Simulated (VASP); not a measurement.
Wanted: the native input for a VASP 6.6.1 run.

```yaml
Task: single point
Functional: PBE
Potentials_or_basis: VASP PAW PBE potentials, release 64 (B, C)
Cutoff: 520 eV
k_mesh: 6 × 6 × 6
Occupations: gaussian, width 0.1 eV
Spin: collinear spin
Starting_moments: "[0.0, 0.0, 1.0] μB"
Dipole_correction: no
Further_INCAR_settings: ALGO = Normal; EDIFF = 1e-06; NBANDS = 16
```

The structure of B2C lies in POSCAR:

```
B2C
1.0
    2.6244497575      0.0000000000      0.0000000000
   -1.3122248787      2.2728401609      0.0000000000
    0.0000000000      0.0000000000      3.3288020710
B C
2 1
Direct
    0.0000000000      0.0000000000      0.7452180371
    0.0000000000      0.0000000000      0.2547819629
    0.3333333333      0.6666666667      0.5000000000
```

The cell was generated, and may not be a known phase.

The input as run:

INCAR

```
SYSTEM = B2C
PREC = Accurate
ENCUT = 520
EDIFF = 1E-6
ISMEAR = 0
SIGMA = 0.1
LREAL = .FALSE.
LASPH = .TRUE.
NELM = 150
ALGO = Normal
ISIF = 2
LWAVE = .FALSE.
LCHARG = .TRUE.
ISPIN = 2
MAGMOM = 0 0 1
LORBIT = 11
GGA = PE
LELF = .TRUE.
LVHAR = .TRUE.
NBANDS = 16
```

KPOINTS

```
Automatic mesh
0
G
  6 6 6
  0 0 0
```

Potentials or basis: VASP PAW PBE potentials, release 64 (B, C).

The run is started by

```sh
$ cat potpaw_PBE.64/B/POTCAR potpaw_PBE.64/C/POTCAR > POTCAR
$ mpirun -np 1 vasp_std > vasp.out
```

Results of the run:

- Pressure: 0.5 GPa
- Largest force: 0.025 eV/Å
- Band gap on the k mesh: zero (filled and empty bands overlap)
- Net moment: 0.00 μB per cell
- Valence electrons inside the program's atomic spheres: B 2.00; C 2.52

Caveat: the k points lie up to 0.46 Å⁻¹ apart, too coarse for converged energies and pressures of a metal.

It took 8.5 s on 1 thread of Intel Xeon 8481C, with other jobs on the host, peak memory 0.14 GiB.
